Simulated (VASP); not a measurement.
# Co3Si (P6_3mc) in VASP: notebook, part 2 of 2

VASP 6.6.1. Earlier steps stand in the parts before.

## 3. Single point, PBEsol (all Si atoms moved +0.263 Å, as atom 7 along Cartesian [0 0 1])

INCAR

```
SYSTEM = Co3Si
  PREC = Accurate
  ENCUT = 520
  EDIFF = 1E-7
  ISMEAR = 0
  SIGMA = 0.15
  LREAL = .FALSE.
  LASPH = .TRUE.
  NELM = 60
  ALGO = Fast
  ISIF = 2
  LWAVE = .FALSE.
  LCHARG = .FALSE.
  GGA = PS
  NBANDS = 41
```

KPOINTS

```
regular mesh
0
G
  12 12 10
  0 0 0
```

POSCAR

```
Co3Si
1.0
    4.8891302239      0.0000000000      0.0000000000
   -2.4445651119      4.2341109763      0.0000000000
    0.0000000000      0.0000000000      3.9040737741
Co Si
6 2
Direct
    0.1664189026      0.3328378052      0.7500000000
    0.6671621948      0.8335810974      0.7500000000
    0.1664189026      0.8335810974      0.7500000000
    0.8335810974      0.6671621948      0.2500000000
    0.3328378052      0.1664189026      0.2500000000
    0.8335810974      0.1664189026      0.2500000000
    0.6666666667      0.3333333333      0.8172374589
    0.3333333333      0.6666666667      0.3172374589
```

Potentials or basis: VASP PAW PBE potentials, release 64 (Co, Si).

Command:

```
$ cat potpaw_PBE.64/Co/POTCAR potpaw_PBE.64/Si/POTCAR > POTCAR
$ mpirun -np 1 vasp_std > vasp.out
```

OUTCAR:

```text
SYSTEM = Co3Si
   PREC = Accurate
   ENCUT = 520
   EDIFF = 1E-7
   ISMEAR = 0
   LREAL = .FALSE.
   LASPH = .TRUE.
   NELM = 60
   ISIF = 2
   GGA = PS

 ion  position               nearest neighbor table
   1  0.166  0.333  0.750-   8 2.20   5 2.41   5 2.41   6 2.41   6 2.41   3 2.44   2 2.44   3 2.45
                             2 2.45   7 2.46   7 2.46   8 2.63
   2  0.667  0.834  0.750-   8 2.20   4 2.41   4 2.41   6 2.41   6 2.41   3 2.44   1 2.44   3 2.45
                             1 2.45   7 2.46   7 2.46   8 2.63
   3  0.166  0.834  0.750-   8 2.20   5 2.41   5 2.41   4 2.41   4 2.41   1 2.44   2 2.44   1 2.45
                             2 2.45   7 2.46   7 2.46   8 2.63
   4  0.834  0.667  0.250-   7 2.20   2 2.41   2 2.41   3 2.41   3 2.41   6 2.44   5 2.44   6 2.45
                             5 2.45   8 2.46   8 2.46   7 2.63
   5  0.333  0.166  0.250-   7 2.20   1 2.41   1 2.41   3 2.41   3 2.41   6 2.44   4 2.44   6 2.45
                             4 2.45   8 2.46   8 2.46   7 2.63
   6  0.834  0.166  0.250-   7 2.20   2 2.41   2 2.41   1 2.41   1 2.41   4 2.44   5 2.44   4 2.45
                             5 2.45   8 2.46   8 2.46   7 2.63
   7  0.667  0.333  0.817-   6 2.20   4 2.20   5 2.20   2 2.46   1 2.46   3 2.46   3 2.46   2 2.46
                             1 2.46   6 2.63   4 2.63   5 2.63
   8  0.333  0.667  0.317-   3 2.20   1 2.20   2 2.20   5 2.46   4 2.46   6 2.46   6 2.46   5 2.46
                             4 2.46   3 2.63   1 2.63   2 2.63

  LATTYP: Found a hexagonal cell.
 ALAT       =     4.8891302239
 C/A-ratio  =     0.7985211265

  Lattice vectors:

 A1 = (   4.8891302239,   0.0000000000,   0.0000000000)
 A2 = (  -2.4445651119,   4.2341109763,   0.0000000000)
 A3 = (   0.0000000000,   0.0000000000,   3.9040737741)

Analysis of symmetry for initial positions (statically):
=====================================================================
 Subroutine PRICEL returns:
 Original cell was already a primitive cell.

 Routine SETGRP: Setting up the symmetry group for a
 hexagonal supercell.

[... 158 lines left out ...]
   LHFCALC =     F    Hartree Fock is set to
   AEXX    =    0.0000 exact exchange contribution
   IVDW    =     0    specifies the selected vdW correction
   LEPSILON=     F    determine dielectric tensor
   LRPA    =     F    only Hartree local field effects (RPA)
 non-spin polarized calculation
 RMM-DIIS sequential band-by-band and
 Gauss-broadening in eV      SIGMA  =   0.15
  energy-cutoff  :      520.00
  volume of cell :       80.82
 maximum number of plane-waves:      2202
   NGX = 19   NGY = 19   NGZ = 15

 number of electron      61.9999958 magnetization

 Free energy of the ion-electron system (eV)
  ---------------------------------------------------
  ext. energy  EPLUGINS =         0.00000000
  ---------------------------------------------------
  free energy    TOTEN  =       -60.04163248 eV

  energy without entropy =      -59.94140974  energy(sigma->0) =      -59.99152111

 E-fermi :  11.9580     XC(G=0): -13.6767

 val. band max:       11.9569265568   @ k =   0.2500   0.2500   0.5000
 cond. band min:      11.9613026386   @ k =   0.3333   0.0833   0.5000
 fundamental gap:      0.0043760818
 Fermi energy:        11.9580138015

 k-point     1 :       0.0000    0.0000    0.0000
  band No.  band energies     occupation
      1      -0.2194      2.00000
      2       3.6555      2.00000
      3       6.7215      2.00000
      4       7.1063      2.00000
      5       7.1063      2.00000
      6       7.1082      2.00000
[... 1045 lines left out ...]
     40      16.9434      0.00000
     41      18.1543      0.00000

 [... further k-points ...]

------------------------ aborting loop because EDIFF is reached ----------------------------------------

  FORCE on cell =-STRESS in cart. coord.  units (eV):
  Direction    XX          YY          ZZ          XY          YZ          ZX
  --------------------------------------------------------------------------------------
  -------------------------------------------------------------------------------------
  Total        1.4704363      1.4704363      4.6906334      0.0000000      0.0000000      0.0000000
  in kB       29.1504288     29.1504288     92.9887093      0.0000000      0.0000000      0.0000000
  external PRESSURE =      50.4298556 kB  Pullay stress =       0.0000000 kB

 VOLUME and BASIS-vectors are now :
 -----------------------------------------------------------------------------
  energy-cutoff  :      520.00
  volume of cell :       80.82
      direct lattice vectors                 reciprocal lattice vectors
     4.889130224  0.000000000  0.000000000     0.204535358  0.118088544  0.000000000
    -2.444565112  4.234110976  0.000000000     0.000000000  0.236177088  0.000000000
     0.000000000  0.000000000  3.904073774     0.000000000  0.000000000  0.256142701

 POSITION                                       TOTAL-FORCE (eV/Angst)
 -----------------------------------------------------------------------------------
      0.00000      1.40927      2.92806        -0.000000     -0.507456      1.070884
      1.22410      3.52947      2.92806         0.439470      0.253728      1.070884
     -1.22410      3.52947      2.92806        -0.439470      0.253728      1.070884
      2.44457      2.82484      0.97602         0.000000      0.507456      1.070884
      1.22047      0.70464      0.97602        -0.439470     -0.253728      1.070884
      3.66866      0.70464      0.97602         0.439470     -0.253728      1.070884
      2.44457      1.41137      3.19056        -0.000000     -0.000000     -3.212652
     -0.00000      2.82274      1.23852        -0.000000      0.000000     -3.212652
 -----------------------------------------------------------------------------------
    total drift:                                0.000001      0.000002     -0.000369

  FREE ENERGIE OF THE ION-ELECTRON SYSTEM (eV)
  ---------------------------------------------------
  free  energy   TOTEN  =       -60.0416324755 eV

  energy  without entropy=      -59.9414097413  energy(sigma->0) =      -59.99152111
```

stdout:

```text
POSCAR found type information on POSCAR CoSi
 POSCAR found :  2 types and       8 ions
 scaLAPACK will be used
 -----------------------------------------------------------------------------
|                                                                             |
|                                                                             |
|     You enforced a specific xc type in the INCAR file but a different       |
|     I HOPE YOU KNOW WHAT YOU ARE DOING!                                     |
|                                                                             |
 -----------------------------------------------------------------------------

 LDA part: xc-table for (Slater+PW92), standard interpolation
 POSCAR, INCAR and KPOINTS ok, starting setup
 FFT: planning ... GRIDC
 FFT: planning ... GRID_SOFT
 FFT: planning ... GRID
 WAVECAR not read
 entering main loop
```

Run time: 15 min. Hardware: 1 thread of Intel Xeon 8259CL, shared host; peak memory 0.4 GiB.

What came out:

```
Free energy            : -60.0416 eV
Pressure               : 5.0 GPa
Largest force          : 3.213 eV/Å
Band gap on the k mesh : zero (bands 31 and 32 overlap by 0.57 eV)
```

Forces on the atoms (eV/Å):
```
Co   0.000 -0.507  1.071
Co   0.439  0.254  1.071
Co  -0.439  0.254  1.071
Co   0.000  0.507  1.071
Co  -0.439 -0.254  1.071
Co   0.439 -0.254  1.071
Si   0.000  0.000 -3.213
Si   0.000  0.000 -3.213
```

Stress tensor (GPa, compression positive):
```
2.92 0.00 0.00
0.00 2.92 0.00
0.00 0.00 9.30
```

Levels at points of the mesh, in eV from the Fermi level:
| k point | band 29 | band 30 | band 31 | band 32 | band 33 | band 34 |
| --- | --- | --- | --- | --- | --- | --- |
| (0.00, 0.00, 0.00) | -0.43 | -0.18 | 0.41 | 0.60 | 0.62 | 0.93 |
| (0.50, 0.00, 0.00) | -0.54 | -0.28 | -0.27 | 0.38 | 0.44 | 1.24 |
| (0.00, 0.00, 0.50) | -0.32 | -0.32 | 0.13 | 0.13 | 0.54 | 0.54 |
| (0.50, 0.00, 0.50) | -0.29 | -0.29 | -0.01 | -0.01 | 0.26 | 0.26 |

Caveat: the cell differs from its parent crystal (all Si atoms moved +0.263 Å, as atom 7 along Cartesian [0 0 1]); the stress differs along the axes, from 3 to 9 GPa; the PAW data sets were made with another functional, which shifts forces and pressure a little. Spin polarisation is off, so any magnetic state and its effect on volume and gap are missing.

## 4. Single point, PBEsol (all Si atoms moved +0.188 Å, as atom 7 along Cartesian [0 0 1])

INCAR

```
SYSTEM = Co3Si
PREC = Accurate ; ENCUT = 520
EDIFF = 1E-6 ; ISMEAR = 0
SIGMA = 0.15 ; LREAL = .FALSE.
LASPH = .TRUE. ; NELM = 80
ALGO = Fast ; ISIF = 2
LWAVE = .FALSE. ; LCHARG = .FALSE.
GGA = PS ; NBANDS = 41
```

KPOINTS

```
Automatic mesh
0
G
  12 12 10
  0 0 0
```

Changes to POSCAR since step 3:

```diff
@@ -14,3 +14,3 @@
     0.8335810974      0.1664189026      0.2500000000
-    0.6666666667      0.3333333333      0.8172374589
-    0.3333333333      0.6666666667      0.3172374589
+    0.6666666667      0.3333333333      0.7980267564
+    0.3333333333      0.6666666667      0.2980267564
```

Command:

```
$ cat potpaw_PBE.64/Co/POTCAR potpaw_PBE.64/Si/POTCAR > POTCAR
$ mpirun -np 1 vasp_std > vasp.out
```

Wall time 13 min (1 thread of Intel Xeon 8259CL, shared host); peak memory 0.4 GiB.

Results (log left out):

- Free energy: -60.4442 eV
- Pressure: 2.5 GPa
- Largest force: 2.179 eV/Å
- Band gap on the k mesh: zero (bands 31 and 32 overlap by 0.58 eV)

Forces in eV/Å, atoms in the order of the input:
```
Co   0.000 -0.262  0.726
Co   0.227  0.131  0.726
Co  -0.227  0.131  0.726
Co   0.000  0.262  0.726
Co  -0.227 -0.131  0.726
Co   0.227 -0.131  0.726
Si   0.000  0.000 -2.179
Si   0.000  0.000 -2.179
```

Stress tensor (GPa, compression positive):
```
1.40 0.00 0.00
0.00 1.40 0.00
0.00 0.00 4.75
```

Levels at points of the mesh, in eV from the Fermi level:
```csv
k point,band 28,band 29,band 30,band 31,band 32,band 33,band 34,band 35
"(0.00, 0.00, 0.00)",-0.42,-0.42,-0.23,0.41,0.59,0.61,0.87,1.17
"(0.50, 0.00, 0.00)",-0.61,-0.51,-0.31,-0.31,0.38,0.44,1.23,2.21
"(0.00, 0.00, 0.50)",-0.31,-0.31,-0.31,0.08,0.08,0.54,0.54,0.62
"(0.50, 0.00, 0.50)",-0.78,-0.29,-0.29,0.00,0.00,0.26,0.26,0.97
```

Caveat: the cell differs from its parent crystal (all Si atoms moved +0.188 Å, as atom 7 along Cartesian [0 0 1]); the PAW data sets were made with another functional, which shifts forces and pressure a little. Spin polarisation is off, so any magnetic state and its effect on volume and gap are missing.

## 5. The runs side by side

```csv
cell,further INCAR settings,gap on the mesh (eV),pressure (GPa),largest force (eV/Å)
"as given, atomic positions A",ALGO = Fast; EDIFF = 1e-06; NBANDS = 41,none,1.6,1.71
"as given, atomic positions B",ALGO = Fast; EDIFF = 1e-07; NBANDS = 41,none,5.0,3.21
"as given, atomic positions C",ALGO = Fast; EDIFF = 1e-06; NBANDS = 41,none,2.5,2.18
```

Alike in all rows: task single point; level PBEsol; potentials or basis VASP PAW PBE potentials, release 64 (Co, Si); no spin polarisation; k mesh 12 × 12 × 10; cutoff (eV) 520; smearing gaussian 0.15 eV.

Caveats: the PAW data sets were made with another functional, which shifts forces and pressure a little; the stress differs along the axes, from 3 to 9 GPa (at least some runs).

Total energies depend on the potentials used, so only differences within one code and one set of settings carry meaning.
